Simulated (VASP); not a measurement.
Write the native input for VASP 6.6.1 that does the following.

| Item | Value |
| --- | --- |
| Task | single point |
| Functional | PBE |
| Potentials or basis | VASP PAW PBE potentials, release 64 (Ca_sv, Ge_d, N) |
| Cutoff | 600 eV |
| k mesh | 4 × 4 × 4 |
| Occupations | gaussian, width 0.2 eV |
| Spin | no spin polarisation |
| Dipole correction | no |
| Further INCAR settings | ALGO = Normal; EDIFF = 1e-06; NBANDS = 36 |

The structure of CaGe2N3 lies in POSCAR:

```
CaGe2N3
1.0
    2.9693337252      1.7143456255      3.4461958221
   -2.9693337252      1.7143456255      3.4461958221
    0.0000000000     -3.4286912511      3.4461958221
Ca Ge N
1 2 3
Direct
    0.5000000000      0.5000000000      0.5000000000
    0.1239696386      0.1239696386      0.1239696386
    0.8760303614      0.8760303614      0.8760303614
    0.0000000000      0.0000000000      0.5000000000
    0.5000000000      0.0000000000      0.0000000000
    0.0000000000      0.5000000000      0.0000000000
```

The cell was generated, and may not be a known phase.

The input as run:

INCAR

```
SYSTEM = CaGe2N3
PREC     = Accurate       ! precision mode
ENCUT    = 600            ! plane-wave cutoff, eV
EDIFF    = 1E-6           ! SCF threshold, eV
ISMEAR   = 0              ! smearing method
SIGMA    = 0.2            ! smearing width, eV
LREAL    = .FALSE.        ! projectors in reciprocal space
LASPH    = .TRUE.         ! aspherical terms in the spheres
NELM     = 120            ! most SCF steps
ALGO     = Normal         ! electronic algorithm
ISIF     = 2              ! what is computed and relaxed
LWAVE    = .FALSE.        ! write WAVECAR
LCHARG   = .TRUE.         ! write CHGCAR
GGA      = PE             ! functional
LELF     = .TRUE.         ! ELF
LVHAR    = .TRUE.       
NBANDS   = 36             ! bands
GGA_COMPAT= .FALSE.
```

KPOINTS

```
regular mesh
0
G
  4 4 4
  0 0 0
```

Potentials or basis: VASP PAW PBE potentials, release 64 (Ca_sv, Ge_d, N).

Command:

```bash
$ cat potpaw_PBE.64/Ca_sv/POTCAR potpaw_PBE.64/Ge_d/POTCAR potpaw_PBE.64/N/POTCAR > POTCAR
$ mpirun -np 1 vasp_std > vasp.out
```

Results of the run:

- Pressure: -0.5 GPa
- Largest force: 0.053 eV/Å
- Band gap on the k mesh: zero (an odd number of electrons rules out a gap without spin polarisation)

Caveat: an odd number of electrons without spin polarisation forces a metal; a magnetic or distorted state may lie lower.

Run time: 2.2 min on 1 thread of Intel Xeon 8481C, with other jobs on the host, peak memory 0.27 GiB.
